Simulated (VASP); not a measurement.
# AlFe3B (Pm-3m) in VASP: notebook

Runs on AlFe3B. Level: PBE. Tasks: single point.

Everything below comes from runs of VASP 6.6.1. Logs are shortened: lines on timing, memory, paths and dates and some standing lists are left out, and cuts for length are marked.

## (1) The cell of the first run

The structure is cubic, space group Pm-3m (No. 221). The conventional cell has a = 3.822 Å, b = 3.822 Å, c = 3.822 Å, α = 90.00°, β = 90.00°, γ = 90.00°. Within 3.6 Å of Al (site symmetry m-3m) lie 12 Fe at 2.70 Å and 8 B at 3.31 Å. Within 2.5 Å of Fe (site symmetry 4/mmm) lie 2 B at 1.91 Å. B (site symmetry m-3m) has 6 Fe at 1.91 Å within 2.5 Å.

## (2) Single point, PBE, collinear spin, ferromagnetic start

File INCAR:

```
SYSTEM = AlFe3B
  PREC = Accurate
  ENCUT = 520
  EDIFF = 1E-6
  ISMEAR = 0
  SIGMA = 0.1
  LREAL = .False.
  LASPH = .True.
  NELM = 150
  ALGO = Fast
  ISIF = 2
  LWAVE = .False.
  LCHARG = .False.
  ISPIN = 2
  MAGMOM = 0 5 5 5 0
  LORBIT = 11
  LMAXMIX = 4
  GGA = PE
  NBANDS = 27
```

File KPOINTS:

```
regular mesh
0
Gamma
  10 10 10
  0 0 0
```

File POSCAR:

```
AlFe3B
1.0
    3.8223220000      0.0000000000      0.0000000000
    0.0000000000      3.8223220000      0.0000000000
    0.0000000000      0.0000000000      3.8223220000
Al Fe B
1 3 1
Direct
    0.5000000000      0.5000000000      0.5000000000
    0.5000000000      0.0000000000      0.0000000000
    0.0000000000      0.5000000000      0.0000000000
    0.0000000000      0.0000000000      0.5000000000
    0.0000000000      0.0000000000      0.0000000000
```

Potentials or basis: VASP PAW PBE potentials, release 64 (Al, Fe, B).

Run with:

```sh
$ cat potpaw_PBE.64/Al/POTCAR potpaw_PBE.64/Fe/POTCAR potpaw_PBE.64/B/POTCAR > POTCAR
$ mpirun -np 1 vasp_std > vasp.out
```

OUTCAR:

```text
SYSTEM = AlFe3B
   PREC = Accurate
   ENCUT = 520
   EDIFF = 1E-6
   ISMEAR = 0
   LREAL = .False.
   LASPH = .True.
   NELM = 150
   ISIF = 2
   ISPIN = 2
   LORBIT = 11
   GGA = PE

 ion  position               nearest neighbor table
   1  0.500  0.500  0.500-   2 2.70   3 2.70   4 2.70   2 2.70   3 2.70   2 2.70   4 2.70   2 2.70
                             3 2.70   4 2.70   3 2.70   4 2.70
   2  0.500  0.000  0.000-   5 1.91   5 1.91   4 2.70   1 2.70   1 2.70   4 2.70   1 2.70   3 2.70
                             1 2.70   3 2.70   4 2.70   3 2.70   4 2.70   3 2.70
   3  0.000  0.500  0.000-   5 1.91   5 1.91   4 2.70   1 2.70   1 2.70   4 2.70   2 2.70   4 2.70
                             2 2.70   4 2.70   1 2.70   2 2.70   1 2.70   2 2.70
   4  0.000  0.000  0.500-   5 1.91   5 1.91   3 2.70   1 2.70   2 2.70   3 2.70   2 2.70   1 2.70
                             3 2.70   3 2.70   1 2.70   2 2.70   2 2.70   1 2.70
   5  0.000  0.000  0.000-   2 1.91   3 1.91   4 1.91   4 1.91   3 1.91   2 1.91

  LATTYP: Found a simple cubic cell.
 ALAT       =     3.8223220000

  Lattice vectors:

 A1 = (   3.8223220000,   0.0000000000,   0.0000000000)
 A2 = (   0.0000000000,   3.8223220000,   0.0000000000)
 A3 = (   0.0000000000,   0.0000000000,   3.8223220000)

Analysis of symmetry for initial positions (statically):
=====================================================================
 Subroutine PRICEL returns:
 Original cell was already a primitive cell.

 Routine SETGRP: Setting up the symmetry group for a
 simple cubic supercell.

 Subroutine GETGRP returns: Found 48 space group operations
 (whereof 48 operations were pure point group operations)
 out of a pool of 48 trial point group operations.

The static configuration has the point symmetry O_h .

Analysis of symmetry for dynamics (positions and initial velocities):
=====================================================================
 Subroutine PRICEL returns:
 Original cell was already a primitive cell.

 Routine SETGRP: Setting up the symmetry group for a
 simple cubic supercell.

 Subroutine GETGRP returns: Found 48 space group operations
 (whereof 48 operations were pure point group operations)
 out of a pool of 48 trial point group operations.

The dynamic configuration has the point symmetry O_h .

Analysis of structural, dynamic, and magnetic symmetry:
=====================================================================
 Subroutine PRICEL returns:
 Original cell was already a primitive cell.

 Routine SETGRP: Setting up the symmetry group for a
 simple cubic supercell.

 Subroutine GETGRP returns: Found 48 space group operations
 (whereof 48 operations were pure point group operations)
 out of a pool of 48 trial point group operations.

The overall configuration has the point symmetry O_h .

 Subroutine INISYM returns: Found 48 space group operations
 (whereof 48 operations are pure point group operations),
 and found     1 'primitive' translations

----------------------------------------------------------------------------------------

                                     Primitive cell

  volume of cell :      55.8447

  direct lattice vectors                    reciprocal lattice vectors
     3.822322000  0.000000000  0.000000000     0.261621077  0.000000000  0.000000000
     0.000000000  3.822322000  0.000000000     0.000000000  0.261621077  0.000000000
     0.000000000  0.000000000  3.822322000     0.000000000  0.000000000  0.261621077

  length of vectors
     3.822322000  3.822322000  3.822322000     0.261621077  0.261621077  0.261621077

  position of ions in fractional coordinates (direct lattice)
     0.500000000  0.500000000  0.500000000
     0.500000000  0.000000000  0.000000000
     0.000000000  0.500000000  0.000000000
     0.000000000  0.000000000  0.500000000
     0.000000000  0.000000000  0.000000000

  ion indices of the primitive-cell ions
   primitive index   ion index
                 1           1
                 2           2
                 3           3
                 4           4
                 5           5

[... 29 lines left out ...]
  0.100000  0.000000  0.000000      6.000000
  0.200000  0.000000  0.000000      6.000000
  0.300000  0.000000  0.000000      6.000000
  0.400000  0.000000  0.000000      6.000000
  0.500000  0.000000  0.000000      3.000000
[... 16 lines left out ...]
  0.200000  0.100000  0.100000     24.000000
  0.300000  0.100000  0.100000     24.000000
 [... further k-points ...]
   k-points           NKPTS =     56   k-points in BZ     NKDIM =     56   number of bands    NBANDS=     27
   number of dos      NEDOS =    301   number of ions     NIONS =      5
   total plane-waves  NPLWV =  21952
   dimension x,y,z NGX =    28 NGY =   28 NGZ =   28
   dimension x,y,z NGXF=    56 NGYF=   56 NGZF=   56
   ions per type =               1   3   1
   NGX,Y,Z   is equivalent  to a cutoff of  12.18, 12.18, 12.18 a.u.
   NGXF,Y,Z  is equivalent  to a cutoff of  24.36, 24.36, 24.36 a.u.
 SYSTEM =  AlFe3B
   PREC   = accura    normal or accurate (medium, high low for compatibility)
   ISTART =      0    job   : 0-new  1-cont  2-samecut
   ICHARG =      2    charge: 1-file 2-atom 10-const
   ISPIN  =      2    spin polarized calculation?
   LNONCOLLINEAR =      F non collinear calculations
   LSORBIT =      F    spin-orbit coupling
   LASPH  =      T    aspherical Exc in radial PAW
   ENCUT  =  520.0 eV  38.22 Ry    6.18 a.u.   7.11  7.11  7.11*2*pi/ulx,y,z
   NELM   =    150;   NELMIN=  2; NELMDL= -5     # of ELM steps
   EDIFF  = 0.1E-05   stopping-criterion for ELM
   LREAL  =      F    real-space projection
   EDIFFG = 0.1E-04   stopping-criterion for IOM
   NSW    =      0    number of steps for IOM
   IBRION =     -1    ionic relax: 0-MD 1-quasi-New 2-CG
   NFREE  =      0    steps in history (QN), initial steepest desc. (CG)
   ISIF   =      2    stress and relaxation
   ISYM   =      2    0-nonsym 1-usesym 2-fastsym
   POTIM  = 0.5000    time-step for ionic-motion
   TEBEG  =    0.0;   TEEND  =   0.0 temperature during run
   PSTRESS=    0.0 pullay stress
   NELECT =      30.0000    total number of electrons
   NUPDOWN=      -1.0000    fix difference up-down
   EMIN   =  10.00;   EMAX   =-10.00  energy-range for DOS
   EFERMI =   0.00;   METHOD = LEGACY
   ISMEAR =     0;   SIGMA  =   0.10  broadening in eV -4-tet -1-fermi 0-gaus
   EFERMI_NEDOS =   21; number of points for ismear=-14 and -15
   IALGO  =     68    algorithm
   IMIX   =      4    mixing-type and parameters
     AMIX     =   0.40;   BMIX     =  1.00
     AMIX_MAG =   1.60;   BMIX_MAG =  1.00
  volume/ion in A,a.u.               =      11.17        75.37
  Fermi-wavevector in a.u.,A,eV,Ry     =   1.330826  2.514897 24.097253  1.771098
  Thomas-Fermi vector in A             =   2.459884
   LORBIT       =     11    0 simple, 1 ext, 2 COOP (PROOUT), +10 PAW based schemes
   GGA     = PE    functional components
   LHFCALC =     F    Hartree Fock is set to
   AEXX    =    0.0000 exact exchange contribution
   IVDW    =     0    specifies the selected vdW correction
   LEPSILON=     F    determine dielectric tensor
   LRPA    =     F    only Hartree local field effects (RPA)
 spin polarized calculation
 RMM-DIIS sequential band-by-band and
 Gauss-broadening in eV      SIGMA  =   0.10
  energy-cutoff  :      520.00
  volume of cell :       55.84
 maximum number of plane-waves:      1517
   NGX = 15   NGY = 15   NGZ = 15

 number of electron      30.0000000 magnetization      15.0000000

 number of electron      29.9999947 magnetization       4.1092309

 Free energy of the ion-electron system (eV)
  ---------------------------------------------------
  ext. energy  EPLUGINS =         0.00000000
  ---------------------------------------------------
  free energy    TOTEN  =       -35.91819698 eV

  energy without entropy =      -35.89949536  energy(sigma->0) =      -35.90884617

 E-fermi :   6.5772     XC(G=0): -12.2500

 val. band max:        6.5730413896   @ k =   0.5000   0.5000   0.0000
 cond. band min:       6.5773841977   @ k =   0.1000   0.0000   0.0000
 fundamental gap:      0.0043428081
 Fermi energy:         6.5771710221

 spin component 1

 k-point     1 :       0.0000    0.0000    0.0000
  band No.  band energies     occupation
      1      -4.1729      1.00000
      2      -0.0968      1.00000
      3       3.0762      1.00000
      4       3.0762      1.00000
      5       3.0762      1.00000
      6       3.2754      1.00000
[... 709 lines left out ...]
     26      15.2487      0.00000
     27      15.8112      0.00000

 [... further k-points ...]

 spin component 2

 k-point     1 :       0.0000    0.0000    0.0000
  band No.  band energies     occupation
      1      -4.2027      1.00000
      2       0.1073      1.00000
      3       4.1409      1.00000
      4       4.1409      1.00000
      5       4.2642      1.00000
      6       4.2642      1.00000
[... 709 lines left out ...]
     26      15.4682      0.00000
     27      16.0305      0.00000

 [... further k-points ...]

------------------------ aborting loop because EDIFF is reached ----------------------------------------

  FORCE on cell =-STRESS in cart. coord.  units (eV):
  Direction    XX          YY          ZZ          XY          YZ          ZX
  --------------------------------------------------------------------------------------
  -------------------------------------------------------------------------------------
  Total       -0.2913631     -0.2913631     -0.2913631      0.0000000      0.0000000     -0.0000000
  in kB       -8.3591734     -8.3591734     -8.3591734      0.0000000      0.0000000     -0.0000000
  external PRESSURE =      -8.3591734 kB  Pullay stress =       0.0000000 kB

 VOLUME and BASIS-vectors are now :
 -----------------------------------------------------------------------------
  energy-cutoff  :      520.00
  volume of cell :       55.84
      direct lattice vectors                 reciprocal lattice vectors
     3.822322000  0.000000000  0.000000000     0.261621077  0.000000000  0.000000000
     0.000000000  3.822322000  0.000000000     0.000000000  0.261621077  0.000000000
     0.000000000  0.000000000  3.822322000     0.000000000  0.000000000  0.261621077

 POSITION                                       TOTAL-FORCE (eV/Angst)
 -----------------------------------------------------------------------------------
      1.91116      1.91116      1.91116         0.000000      0.000000      0.000000
      1.91116      0.00000      0.00000         0.000000      0.000000      0.000000
      0.00000      1.91116      0.00000         0.000000      0.000000      0.000000
      0.00000      0.00000      1.91116         0.000000      0.000000      0.000000
      0.00000      0.00000      0.00000         0.000000      0.000000      0.000000
 -----------------------------------------------------------------------------------
    total drift:                               -0.000000      0.000000     -0.000000

  FREE ENERGIE OF THE ION-ELECTRON SYSTEM (eV)
  ---------------------------------------------------
  free  energy   TOTEN  =       -35.9181969775 eV

  energy  without entropy=      -35.8994953599  energy(sigma->0) =      -35.90884617

 total charge

# of ion       s       p       d       tot
------------------------------------------
    1        0.388   0.351   0.000   0.739
    2        0.445   0.604   6.403   7.452
    3        0.445   0.604   6.403   7.452
    4        0.445   0.604   6.403   7.452
    5        0.812   1.313   0.000   2.125
--------------------------------------------------
tot          2.537   3.476  19.208  25.220

 magnetization (x)

# of ion       s       p       d       tot
------------------------------------------
    1       -0.019  -0.048   0.000  -0.066
    2       -0.005  -0.024   1.507   1.478
    3       -0.005  -0.024   1.507   1.478
    4       -0.005  -0.024   1.507   1.478
    5       -0.020  -0.112   0.000  -0.132
--------------------------------------------------
tot         -0.054  -0.231   4.521   4.236
```

Run time: 1.9 min. Hardware: 1 thread of Intel Xeon Platinum 8488C (Sapphire Rapids), shared host; peak memory 0.26 GiB.

What came out:

- Free energy: -35.9182 eV
- Pressure: -0.8 GPa
- Net moment: 4.11 μB per cell
- Site moments: Al -0.07; Fe +1.48; B -0.13 μB
- Valence electrons inside the program's atomic spheres: Al 0.74; Fe 7.45; B 2.12

## (3) Single point, PBE, collinear spin, ferromagnetic start

File INCAR:

```
SYSTEM = AlFe3B
ALGO     = Normal         ! electronic algorithm
EDIFF    = 1E-6           ! SCF threshold, eV
ENCUT    = 520            ! plane-wave cutoff, eV
GGA      = PE             ! functional
ISIF     = 2              ! what is computed and relaxed
ISMEAR   = 0              ! smearing method
ISPIN    = 2              ! spin polarisation
LASPH    = .True.         ! aspherical terms in the spheres
LCHARG   = .True.         ! write CHGCAR
LELF     = .True.         ! ELF
LMAXMIX  = 4              ! l up to which the mixer works
LORBIT   = 11             ! projections on sites
LREAL    = .False.        ! projectors in reciprocal space
LVHAR    = .True.       
LWAVE    = .False.        ! write WAVECAR
MAGMOM   = 0 0.5 0.5 0.5 0 ! initial moments
NBANDS   = 27             ! bands
NELM     = 150            ! most SCF steps
PREC     = Accurate       ! precision mode
SIGMA    = 0.1            ! smearing width, eV
```

File KPOINTS:

```
k-points
0
Gamma
  10 10 10
  0 0 0
```

POSCAR is that of step 2.

Potentials or basis: VASP PAW PBE potentials, release 64 (Al, Fe, B).

Run with:

```sh
$ cat potpaw_PBE.64/Al/POTCAR potpaw_PBE.64/Fe/POTCAR potpaw_PBE.64/B/POTCAR > POTCAR
$ mpirun -np 1 vasp_std > vasp.out
```

OUTCAR:

```text
SYSTEM = AlFe3B
   EDIFF = 1E-6
   ENCUT = 520
   GGA = PE
   ISIF = 2
   ISMEAR = 0
   ISPIN = 2
   LASPH = .True.
   LORBIT = 11
   LREAL = .False.
   NELM = 150
   PREC = Accurate

 ion  position               nearest neighbor table
   1  0.500  0.500  0.500-   2 2.70   3 2.70   4 2.70   2 2.70   3 2.70   2 2.70   4 2.70   2 2.70
                             3 2.70   4 2.70   3 2.70   4 2.70
   2  0.500  0.000  0.000-   5 1.91   5 1.91   4 2.70   1 2.70   1 2.70   4 2.70   1 2.70   3 2.70
                             1 2.70   3 2.70   4 2.70   3 2.70   4 2.70   3 2.70
   3  0.000  0.500  0.000-   5 1.91   5 1.91   4 2.70   1 2.70   1 2.70   4 2.70   2 2.70   4 2.70
                             2 2.70   4 2.70   1 2.70   2 2.70   1 2.70   2 2.70
   4  0.000  0.000  0.500-   5 1.91   5 1.91   3 2.70   1 2.70   2 2.70   3 2.70   2 2.70   1 2.70
[... 1682 lines left out ...]
      1.91116      1.91116      1.91116         0.000000      0.000000      0.000000
      1.91116      0.00000      0.00000         0.000000      0.000000      0.000000
      0.00000      1.91116      0.00000         0.000000      0.000000      0.000000
      0.00000      0.00000      1.91116         0.000000      0.000000      0.000000
      0.00000      0.00000      0.00000         0.000000      0.000000      0.000000
 -----------------------------------------------------------------------------------
    total drift:                               -0.000000      0.000000     -0.000000

  FREE ENERGIE OF THE ION-ELECTRON SYSTEM (eV)
  ---------------------------------------------------
  free  energy   TOTEN  =       -35.9181965553 eV

  energy  without entropy=      -35.8994890495  energy(sigma->0) =      -35.90884280

 total charge

# of ion       s       p       d       tot
------------------------------------------
    1        0.388   0.351   0.000   0.739
    2        0.445   0.604   6.402   7.452
    3        0.445   0.604   6.402   7.452
    4        0.445   0.604   6.402   7.452
    5        0.812   1.313   0.000   2.126
--------------------------------------------------
tot          2.537   3.476  19.207  25.220

 magnetization (x)

# of ion       s       p       d       tot
------------------------------------------
    1       -0.019  -0.048   0.000  -0.066
    2       -0.005  -0.024   1.507   1.478
    3       -0.005  -0.024   1.507   1.478
    4       -0.005  -0.024   1.507   1.478
    5       -0.020  -0.112   0.000  -0.132
--------------------------------------------------
tot         -0.054  -0.231   4.522   4.237
```

stdout:

```text
POSCAR found type information on POSCAR AlFeB
 POSCAR found :  3 types and       5 ions
 scaLAPACK will be used
 LDA part: xc-table for (Slater+PW92), standard interpolation
 POSCAR, INCAR and KPOINTS ok, starting setup
 FFT: planning ... GRIDC
 FFT: planning ... GRID_SOFT
 FFT: planning ... GRID
 WAVECAR not read
 entering main loop
```

Run time: 1.7 min. Hardware: 1 thread of Intel Xeon Platinum 8488C (Sapphire Rapids), shared host; peak memory 0.26 GiB.

Results:

| Quantity | Value |
| --- | --- |
| Free energy | -35.9182 eV |
| Pressure | -1.0 GPa |
| Net moment | 4.11 μB per cell |
| Site moments | Al -0.07; Fe +1.48; B -0.13 μB |
| Valence electrons inside the program's atomic spheres | Al 0.74; Fe 7.45; B 2.13 |
